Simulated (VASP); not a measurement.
# Si16O (a cell with a defect) in VASP: a series of runs

Runs on Si16O (a cell with a defect). Level: PBE+D3(BJ). Tasks: single point.

Program: VASP 6.6.1. These are calculated values, not measurements. Logs are shortened: lines on timing, memory, paths and dates and some standing lists are left out, and cuts for length are marked.

## 1. The cell of the first run

The cell holds a defect, 17 atoms: a = 7.679 Å, b = 7.679 Å, c = 7.679 Å, α = 60.00°, β = 60.00°, γ = 60.00°.

## 2. Single point, PBE+D3(BJ), collinear spin, zero start

INCAR

```
ALGO = Normal ; EDIFF = 1E-6
ENCUT = 520 ; GGA = PE
ISIF = 2 ; ISMEAR = -1
ISPIN = 2 ; IVDW = 12
LASPH = T ; LCHARG = F
LORBIT = 11 ; LREAL = Auto
LWAVE = F ; MAGMOM = 0 0 0 0 0 0 0 0 0 0 0 0 0 0 0 0 0
NBANDS = 53 ; NELM = 150
PREC = Accurate ; SIGMA = 0.05
```

KPOINTS

```
k-points
0
Gamma
  2 2 2
```

POSCAR

```
Si16O
1.0
    0.0000000000      5.4300000000      5.4300000000
    5.4300000000      0.0000000000      5.4300000000
    5.4300000000      5.4300000000      0.0000000000
Si O
16 1
Direct
   -0.0004028545      0.0023658379      0.0000551565
    0.1237384899      0.1241456722      0.1290300184
   -0.0554639042      0.0406771639      0.5039486188
    0.1090750460      0.1272336096      0.6259393186
    0.0489456722      0.4955189687     -0.0271963168
    0.1406542357      0.6282153775      0.1221518416
    0.0000949355      0.5006023020      0.4981146409
    0.0779460405      0.6695491713      0.6161913444
    0.4995952118     -0.0041167587      0.0009804788
    0.6250820442      0.1239603131      0.1223750460
    0.4845745856      0.0012913444      0.4965821363
    0.5728046041      0.1535690608      0.6296047882
    0.5161564457      0.4980765193     -0.0033816759
    0.6775111418      0.6207225599      0.0858354512
    0.5472825967      0.5095476059      0.4566789134
    0.6306490792      0.6253859116      0.6230310313
    0.3126364641      0.6933255985      0.4379839779
```

Potentials or basis: VASP PAW PBE potentials, release 64 (Si, O).

Run with:

```bash
> cat potpaw_PBE.64/Si/POTCAR potpaw_PBE.64/O/POTCAR > POTCAR
> mpirun -np 1 vasp_std > vasp.out
```

OUTCAR:

```text
EDIFF = 1E-6
   ENCUT = 520
   GGA = PE
   ISIF = 2
   ISMEAR = -1
   ISPIN = 2
   IVDW = 12
   LASPH = T
   LORBIT = 11
   LREAL = Auto
   NELM = 150
   PREC = Accurate
 IVDW          = 12

 ion  position               nearest neighbor table
   1  1.000  0.002  0.000-  10 2.35   4 2.35   6 2.35   2 2.35
   2  0.124  0.124  0.129-   1 2.35   5 2.35   9 2.36   3 2.38
   3  0.945  0.041  0.504-   8 2.33  12 2.33   4 2.36   2 2.38
   4  0.109  0.127  0.626-   7 2.34   1 2.35  11 2.35   3 2.36
   5  0.049  0.496  0.973-   8 2.32  14 2.33   2 2.35   6 2.35
   6  0.141  0.628  0.122-   1 2.35   5 2.35  13 2.35   7 2.36
   7  0.000  0.501  0.498-   8 2.31  16 2.32   4 2.34   6 2.36
   8  0.078  0.670  0.616-  17 1.66   7 2.31   5 2.32   3 2.33  15 2.94
   9  0.500  0.996  0.001-  10 2.35  12 2.35   2 2.36  14 2.38
  10  0.625  0.124  0.122-   1 2.35  13 2.35  11 2.35   9 2.35
  11  0.485  0.001  0.497-  10 2.35   4 2.35  12 2.36  16 2.36
  12  0.573  0.154  0.630-  15 2.32   3 2.33   9 2.35  11 2.36
  13  0.516  0.498  0.997-  16 2.34  10 2.35   6 2.35  14 2.36
  14  0.678  0.621  0.086-  15 2.33   5 2.33  13 2.36   9 2.38
  15  0.547  0.510  0.457-  17 1.66  16 2.31  12 2.32  14 2.33   8 2.94
  16  0.631  0.625  0.623-  15 2.31   7 2.32  13 2.34  11 2.36
  17  0.313  0.693  0.438-   8 1.66  15 1.66

  LATTYP: Found a face centered cubic cell.
 ALAT       =    10.8600000000

  Lattice vectors:

 A1 = (   0.0000000000,   5.4300000000,   5.4300000000)
 A2 = (   5.4300000000,   0.0000000000,   5.4300000000)
 A3 = (   5.4300000000,   5.4300000000,   0.0000000000)

Analysis of symmetry for initial positions (statically):
=====================================================================
 Subroutine PRICEL returns:
 Original cell was already a primitive cell.

 Routine SETGRP: Setting up the symmetry group for a
 face centered cubic supercell.

 Subroutine GETGRP returns: Found  1 space group operations
 (whereof  1 operations were pure point group operations)
 out of a pool of 48 trial point group operations.

The static configuration has the point symmetry C_1 .

Analysis of symmetry for dynamics (positions and initial velocities):
=====================================================================
 Subroutine PRICEL returns:
 Original cell was already a primitive cell.

 Routine SETGRP: Setting up the symmetry group for a
 face centered cubic supercell.

 Subroutine GETGRP returns: Found  1 space group operations
 (whereof  1 operations were pure point group operations)
 out of a pool of 48 trial point group operations.

The dynamic configuration has the point symmetry C_1 .

Analysis of structural, dynamic, and magnetic symmetry:
=====================================================================
 Subroutine PRICEL returns:
 Original cell was already a primitive cell.

 Routine SETGRP: Setting up the symmetry group for a
 face centered cubic supercell.

 Subroutine GETGRP returns: Found  1 space group operations
 (whereof  1 operations were pure point group operations)
 out of a pool of 48 trial point group operations.

The overall configuration has the point symmetry C_1 .

 Subroutine INISYM returns: Found  1 space group operations
 (whereof  1 operations are pure point group operations),
 and found     1 'primitive' translations

----------------------------------------------------------------------------------------

                                     Primitive cell

  volume of cell :     320.2060

  direct lattice vectors                    reciprocal lattice vectors
     0.000000000  5.430000000  5.430000000    -0.092081031  0.092081031  0.092081031
     5.430000000  0.000000000  5.430000000     0.092081031 -0.092081031  0.092081031
     5.430000000  5.430000000  0.000000000     0.092081031  0.092081031 -0.092081031

  length of vectors
     7.679179644  7.679179644  7.679179644     0.159489025  0.159489025  0.159489025

  position of ions in fractional coordinates (direct lattice)
     0.999597145  0.002365838  0.000055156
     0.123738490  0.124145672  0.129030018
[... 73 lines left out ...]
   number of dos      NEDOS =    301   number of ions     NIONS =     17
   total plane-waves  NPLWV = 216000
   dimension x,y,z NGX =    60 NGY =   60 NGZ =   60
   dimension x,y,z NGXF=   120 NGYF=  120 NGZF=  120
   ions per type =              16   1
   NGX,Y,Z   is equivalent  to a cutoff of  12.99, 12.99, 12.99 a.u.
   NGXF,Y,Z  is equivalent  to a cutoff of  25.98, 25.98, 25.98 a.u.
 SYSTEM =  unknown system
   PREC   = accura    normal or accurate (medium, high low for compatibility)
   ISTART =      0    job   : 0-new  1-cont  2-samecut
   ICHARG =      2    charge: 1-file 2-atom 10-const
   ISPIN  =      2    spin polarized calculation?
   LNONCOLLINEAR =      F non collinear calculations
   LSORBIT =      F    spin-orbit coupling
   LASPH  =      T    aspherical Exc in radial PAW
[... 23 lines left out ...]
  volume/ion in A,a.u.               =      18.84       127.11
  Fermi-wavevector in a.u.,A,eV,Ry     =   0.986199  1.863645 13.232857  0.972588
  Thomas-Fermi vector in A             =   2.117562
   LORBIT       =     11    0 simple, 1 ext, 2 COOP (PROOUT), +10 PAW based schemes
   GGA     = PE    functional components
   LHFCALC =     F    Hartree Fock is set to
   AEXX    =    0.0000 exact exchange contribution
   IVDW    =    12    specifies the selected vdW correction
   LEPSILON=     F    determine dielectric tensor
   LRPA    =     F    only Hartree local field effects (RPA)
 spin polarized calculation
  energy-cutoff  :      520.00
  volume of cell :      320.21
 maximum number of plane-waves:      8646
 NGX is ok and might be reduce to    60

 number of electron      70.0000001 magnetization      -0.0000001

 number of electron      70.0000001 magnetization       0.0000000

 Free energy of the ion-electron system (eV)
  ---------------------------------------------------
  ext. energy  EPLUGINS =         0.00000000
  ---------------------------------------------------
  free energy    TOTEN  =       -92.69568342 eV

  energy without entropy =      -92.69428651  energy(sigma->0) =      -92.69498496

 E-fermi :   6.1388     XC(G=0):  -9.5327

 val. band max:        5.8819997177   @ k =   0.0000   0.0000   0.0000
 cond. band min:       6.3737819439   @ k =   0.0000   0.0000   0.0000
 fundamental gap:      0.4917822262
 Fermi energy:         6.1388237378

 spin component 1

 k-point     1 :       0.0000    0.0000    0.0000
  band No.  band energies     occupation
      1     -14.4411      1.00000
      2      -5.8113      1.00000
      3      -4.3859      1.00000
      4      -3.6887      1.00000
      5      -3.6674      1.00000
      6      -3.3248      1.00000
[... 389 lines left out ...]
     46      10.2094      0.00000
     47      10.4705      0.00000
 Fermi energy:         6.1388237378

 spin component 2

 k-point     1 :       0.0000    0.0000    0.0000
  band No.  band energies     occupation
      1     -14.4411      1.00000
      2      -5.8113      1.00000
      3      -4.3859      1.00000
      4      -3.6887      1.00000
      5      -3.6674      1.00000
      6      -3.3248      1.00000
[... 389 lines left out ...]
     46      10.2094      0.00000
     47      10.4705      0.00000
 [bands above 47 left out]

------------------------ aborting loop because EDIFF is reached ----------------------------------------

 Edisp (eV)   -5.21753

 E8    (eV) :    -2.1449

  FORCE on cell =-STRESS in cart. coord.  units (eV):
  Direction    XX          YY          ZZ          XY          YZ          ZX
  --------------------------------------------------------------------------------------
  -------------------------------------------------------------------------------------
  Total       3.82423     3.21626     3.16807    -2.22412     2.97688    -2.37120
  in kB      19.13487    16.09281    15.85168   -11.12856    14.89506   -11.86452
  external pressure =       17.03 kB  Pullay stress =        0.00 kB

 VOLUME and BASIS-vectors are now :
 -----------------------------------------------------------------------------
  energy-cutoff  :      520.00
  volume of cell :      320.21
      direct lattice vectors                 reciprocal lattice vectors
     0.000000000  5.430000000  5.430000000    -0.092081031  0.092081031  0.092081031
     5.430000000  0.000000000  5.430000000     0.092081031 -0.092081031  0.092081031
     5.430000000  5.430000000  0.000000000     0.092081031  0.092081031 -0.092081031

 POSITION                                       TOTAL-FORCE (eV/Angst)
 -----------------------------------------------------------------------------------
      0.01315      5.42811      5.44066         0.002979      0.000567     -0.003955
      1.37474      1.37253      1.34601        -0.002361      0.003200     -0.001157
      2.95732      7.86527      5.34971         0.000761      0.004059     -0.000314
      4.08973      3.99113      1.28316         0.002757     -0.002503      0.000627
      7.97299      5.54810      2.95644         0.009182     -0.007091      0.000923
      4.07449      1.42704      4.17496        -0.002841      0.002991      0.006825
[... 9 lines left out ...]
      6.77890      6.80748      6.82027         0.001703      0.000745     -0.006408
      6.14301      4.07587      5.46237        -0.009847     -0.009544      0.022203
 -----------------------------------------------------------------------------------
    total drift:                                0.001953      0.004851     -0.001953

  FREE ENERGIE OF THE ION-ELECTRON SYSTEM (eV)
  ---------------------------------------------------
  free  energy   TOTEN  =       -97.9132150199 eV

  energy  without entropy=      -97.9118181178  energy(sigma->0) =      -97.91251657

 total charge

# of ion       s       p       d       tot
------------------------------------------
    1        0.738   0.960   0.000   1.698
    2        0.744   0.937   0.000   1.681
    3        0.749   0.954   0.000   1.704
    4        0.739   0.953   0.000   1.693
    5        0.745   0.970   0.000   1.715
    6        0.740   0.949   0.000   1.689
[... 9 lines left out ...]
   16        0.744   0.977   0.000   1.721
   17        1.576   3.598   0.000   5.174
--------------------------------------------------
tot         13.462  18.889   0.000  32.351

 magnetization (x)

# of ion       s       p       d       tot
------------------------------------------
    1       -0.000  -0.000   0.000  -0.000
    2        0.000   0.000   0.000   0.000
    3       -0.000   0.000   0.000   0.000
    4       -0.000   0.000   0.000  -0.000
    5       -0.000  -0.000   0.000  -0.000
    6       -0.000  -0.000   0.000  -0.000
[... 9 lines left out ...]
   16       -0.000  -0.000   0.000  -0.000
   17        0.000   0.000   0.000   0.000
--------------------------------------------------
tot         -0.000  -0.000   0.000  -0.000
```

It took 5 min on 1 thread of Intel Xeon 6975P-C (Granite Rapids), shared host; peak memory 0.7 GiB.

Results:

```
Free energy                                           : -97.9132 eV
Pressure                                              : 1.7 GPa
Largest force                                         : 0.049 eV/Å
Band gap on the k mesh                                : 0.49 eV
Net moment                                            : 0.00 μB per cell
Valence electrons inside the program's atomic spheres : Si 1.70, 1.68, 1.69, 1.72, 1.71 (each value once); O 5.17
Dispersion energy per atom                            : -0.307 eV
```

Forces on the atoms (eV/Å):
```
Si   0.003  0.001 -0.004
Si  -0.002  0.003 -0.001
Si   0.001  0.004  0.000
Si   0.003 -0.003  0.001
Si   0.009 -0.007  0.001
Si  -0.003  0.003  0.007
Si   0.004 -0.005 -0.002
Si   0.031 -0.015 -0.035
Si   0.007 -0.002 -0.001
Si  -0.002 -0.005 -0.001
Si   0.001  0.002  0.004
Si  -0.003  0.003  0.007
Si   0.001  0.005  0.006
Si  -0.005 -0.004 -0.005
Si  -0.038  0.028  0.008
Si   0.002  0.001 -0.006
O   -0.010 -0.010  0.022
```

Levels at points of the mesh, in eV from the valence-band top:
Spin up:
```
           k point  band 32  band 33  band 34  band 35  band 36  band 37  band 38  band 39
(0.00, 0.00, 0.00)    -0.92    -0.32    -0.06     0.00     0.49     0.79     0.82     0.99
(0.50, 0.00, 0.00)    -0.75    -0.67    -0.66    -0.07     1.16     1.46     1.54     1.57
(0.00, 0.50, 0.00)    -1.21    -0.80    -0.62    -0.54     1.32     1.43     1.59     1.71
(0.00, 0.00, 0.50)    -1.22    -0.79    -0.61    -0.55     1.32     1.43     1.60     1.71
(0.50, 0.50, 0.50)    -1.22    -0.76    -0.63    -0.56     1.21     1.47     1.61     1.67
(0.50, 0.50, 0.00)    -1.43    -1.27    -1.18    -0.47     1.26     1.47     2.33     2.40
(0.00, 0.50, 0.50)    -1.36    -1.33    -1.02    -0.94     1.43     1.48     2.31     2.41
(0.50, 0.00, 0.50)    -1.43    -1.26    -1.18    -0.54     1.29     1.47     2.33     2.41
```
Spin down:
```
           k point  band 32  band 33  band 34  band 35  band 36  band 37  band 38  band 39
(0.00, 0.00, 0.00)    -0.92    -0.32    -0.06     0.00     0.49     0.79     0.82     0.99
(0.50, 0.00, 0.00)    -0.75    -0.67    -0.66    -0.07     1.16     1.46     1.54     1.57
(0.00, 0.50, 0.00)    -1.21    -0.80    -0.62    -0.54     1.32     1.43     1.59     1.71
(0.00, 0.00, 0.50)    -1.22    -0.79    -0.61    -0.55     1.32     1.43     1.60     1.71
(0.50, 0.50, 0.50)    -1.22    -0.76    -0.63    -0.56     1.21     1.47     1.61     1.67
(0.50, 0.50, 0.00)    -1.43    -1.27    -1.18    -0.47     1.26     1.47     2.33     2.40
(0.00, 0.50, 0.50)    -1.36    -1.33    -1.02    -0.94     1.43     1.48     2.31     2.41
(0.50, 0.00, 0.50)    -1.43    -1.26    -1.18    -0.54     1.29     1.47     2.33     2.41
```

Caveat: the k points lie up to 0.50 Å⁻¹ apart.

## 3. Single point, PBE+D3(BJ), collinear spin, ferromagnetic start

INCAR

```
SYSTEM = Si16O
PREC     = Accurate       ! precision mode
ENCUT    = 520            ! plane-wave cutoff, eV
EDIFF    = 1E-7           ! SCF threshold, eV
ISMEAR   = -1             ! smearing method
SIGMA    = 0.05           ! smearing width, eV
LREAL    = Auto         
LASPH    = .True.         ! aspherical terms in the spheres
NELM     = 150            ! most SCF steps
ALGO     = Normal         ! electronic algorithm
ISIF     = 2              ! what is computed and relaxed
LWAVE    = .False.        ! write WAVECAR
LCHARG   = .False.        ! write CHGCAR
ISPIN    = 2              ! spin polarisation
MAGMOM   = 0 0 0 0 0 0 0 0 0 0 0 0 0 0 0 0 1 ! initial moments
LORBIT   = 11             ! projections on sites
GGA      = PE             ! functional
IVDW     = 12             ! dispersion correction
NBANDS   = 53             ! bands
```

KPOINTS

```
Automatic mesh
0
Gamma
  2 2 2
  0 0 0
```

POSCAR

```
Si16O
1.0
    0.0000000000      5.4300000000      5.4300000000
    5.4300000000      0.0000000000      5.4300000000
    5.4300000000      5.4300000000      0.0000000000
Si O
16 1
Direct
    0.0032749782     -0.0044919492      0.0011291201
    0.1224764095      0.1238198079      0.1294102020
    0.0097741919      0.0400765287      0.5045027087
    0.1439173561      0.1523289328      0.6296715036
   -0.0183415240      0.4952603171     -0.0272561252
    0.1156304582      0.6203916900      0.0852049517
   -0.0116311724      0.5085821060      0.4562113082
    0.1366782317      0.6690274473      0.6164893274
    0.4973532478      0.0022344035      0.0008778982
    0.6283492161      0.1239940689      0.1226179001
    0.5175532218      0.0016288038      0.4967853439
    0.6367744678      0.1279427270      0.6267585442
    0.4887313889      0.4981226926     -0.0028875406
    0.6080583902      0.6280913273      0.1233258998
    0.5021093119      0.5014191469      0.4993199660
    0.6229657687      0.6257038124      0.6236082963
    0.0626484575      0.6900000370      0.4350096955
```

Potentials or basis: VASP PAW PBE potentials, release 64 (Si, O).

Run with:

```bash
> cat potpaw_PBE.64/Si/POTCAR potpaw_PBE.64/O/POTCAR > POTCAR
> mpirun -np 1 vasp_std > vasp.out
```

Wall time 4.4 min (1 thread of Intel Xeon 6975P-C (Granite Rapids), shared host); peak memory 0.72 GiB.

The run converged. Its results:

```
Free energy                                           : -97.9134 eV
Pressure                                              : 1.7 GPa
Largest force                                         : 0.073 eV/Å
Band gap on the k mesh                                : 0.50 eV
Net moment                                            : 0.00 μB per cell
Valence electrons inside the program's atomic spheres : Si 1.68, 1.71, 1.69, 1.70, 1.72 (each value once); O 5.17
Dispersion energy per atom                            : -0.307 eV
```

Forces on the atoms (eV/Å):
```
Si  -0.001 -0.001 -0.002
Si   0.003 -0.002 -0.004
Si  -0.007  0.003  0.000
Si   0.000 -0.005 -0.004
Si   0.004  0.004  0.004
Si  -0.001 -0.002  0.002
Si  -0.043 -0.026 -0.050
Si   0.037  0.054  0.033
Si   0.000  0.000  0.002
Si   0.000  0.001  0.002
Si   0.002 -0.002  0.000
Si   0.000 -0.002 -0.001
Si   0.000 -0.002 -0.001
Si   0.001 -0.001 -0.003
Si   0.006  0.001 -0.002
Si  -0.003  0.006 -0.001
O    0.003 -0.027  0.023
```

Stress tensor (GPa, compression positive):
```
1.91 1.16 1.15
1.16 1.60 1.51
1.15 1.51 1.60
```

Levels at points of the mesh, in eV from the valence-band top:
Spin up:
```tsv
k point	band 31	band 32	band 33	band 34	band 35	band 36	band 37	band 38	band 39	band 40
(0.00, 0.00, 0.00)	-0.96	-0.92	-0.32	-0.06	0.00	0.50	0.79	0.82	0.99	1.18
(0.50, 0.00, 0.00)	-1.47	-1.22	-0.75	-0.63	-0.56	1.21	1.47	1.62	1.67	1.73
(0.00, 0.50, 0.00)	-1.45	-1.21	-0.80	-0.61	-0.54	1.32	1.43	1.60	1.71	1.80
(0.00, 0.00, 0.50)	-1.45	-1.22	-0.80	-0.61	-0.54	1.32	1.43	1.60	1.71	1.80
(0.50, 0.50, 0.50)	-1.41	-0.75	-0.67	-0.66	-0.07	1.16	1.46	1.55	1.56	1.72
(0.50, 0.50, 0.00)	-1.50	-1.43	-1.26	-1.18	-0.50	1.28	1.47	2.33	2.41	2.51
(0.00, 0.50, 0.50)	-1.44	-1.36	-1.33	-1.02	-0.94	1.43	1.48	2.31	2.41	2.55
(0.50, 0.00, 0.50)	-1.50	-1.43	-1.26	-1.18	-0.50	1.28	1.47	2.33	2.41	2.51
```
Spin down:
| k point | band 32 | band 33 | band 34 | band 35 | band 36 | band 37 | band 38 | band 39 |
| --- | --- | --- | --- | --- | --- | --- | --- | --- |
| (0.00, 0.00, 0.00) | -0.92 | -0.32 | -0.06 | 0.00 | 0.50 | 0.79 | 0.82 | 0.99 |
| (0.50, 0.00, 0.00) | -1.22 | -0.75 | -0.63 | -0.56 | 1.21 | 1.47 | 1.62 | 1.67 |
| (0.00, 0.50, 0.00) | -1.21 | -0.80 | -0.61 | -0.54 | 1.32 | 1.43 | 1.60 | 1.71 |
| (0.00, 0.00, 0.50) | -1.22 | -0.80 | -0.61 | -0.54 | 1.32 | 1.43 | 1.60 | 1.71 |
| (0.50, 0.50, 0.50) | -0.75 | -0.67 | -0.66 | -0.07 | 1.16 | 1.46 | 1.55 | 1.56 |
| (0.50, 0.50, 0.00) | -1.43 | -1.26 | -1.18 | -0.50 | 1.28 | 1.47 | 2.33 | 2.41 |
| (0.00, 0.50, 0.50) | -1.36 | -1.33 | -1.02 | -0.94 | 1.43 | 1.48 | 2.31 | 2.41 |
| (0.50, 0.00, 0.50) | -1.43 | -1.26 | -1.18 | -0.50 | 1.28 | 1.47 | 2.33 | 2.41 |

Caveat: the k points lie up to 0.50 Å⁻¹ apart.
